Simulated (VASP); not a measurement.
A run of VASP 6.6.1:

INCAR

```
SYSTEM = Pb
PREC = Accurate
ENCUT = 500
EDIFF = 1E-7
ISMEAR = 0
SIGMA = 0.05
LREAL = .False.
LASPH = .True.
NELM = 120
ALGO = Normal
ISIF = 8
LWAVE = .False.
LCHARG = .False.
GGA = PS
IBRION = 2
NSW = 80
EDIFFG = -0.02
GGA_COMPAT = .False.
NELMIN = 4
```

The input KPOINTS:

```
regular mesh
0
Gamma
  4 4 4
  0 0 0
```

File POSCAR:

```
Pb
1.0
    4.9500000000      0.0000000000      0.0000000000
    0.0000000000      4.9500000000      0.0000000000
    0.0000000000      0.0000000000      4.9500000000
Pb
4
Direct
    0.0000000000      0.0000000000      0.0000000000
    0.0000000000      0.5000000000      0.5000000000
    0.5000000000      0.0000000000      0.5000000000
    0.5000000000      0.5000000000      0.0000000000
```

Potentials or basis: VASP PAW PBE potentials, release 64 (Pb_d).

Launch:

```console
$ cat potpaw_PBE.64/Pb_d/POTCAR > POTCAR
$ mpirun -np 1 vasp_std > vasp.out
```

Hardware: 1 thread of Intel(R) Xeon(R) Processor (Emerald Rapids), on a shared host.

Question: Estimate the wall time of this run.

Answer: It took 60 s on 1 thread of Intel(R) Xeon(R) Processor (Emerald Rapids), with other jobs on the host, peak memory 0.22 GiB. Counts: scf iterations 31, k points 10, ion steps 3.
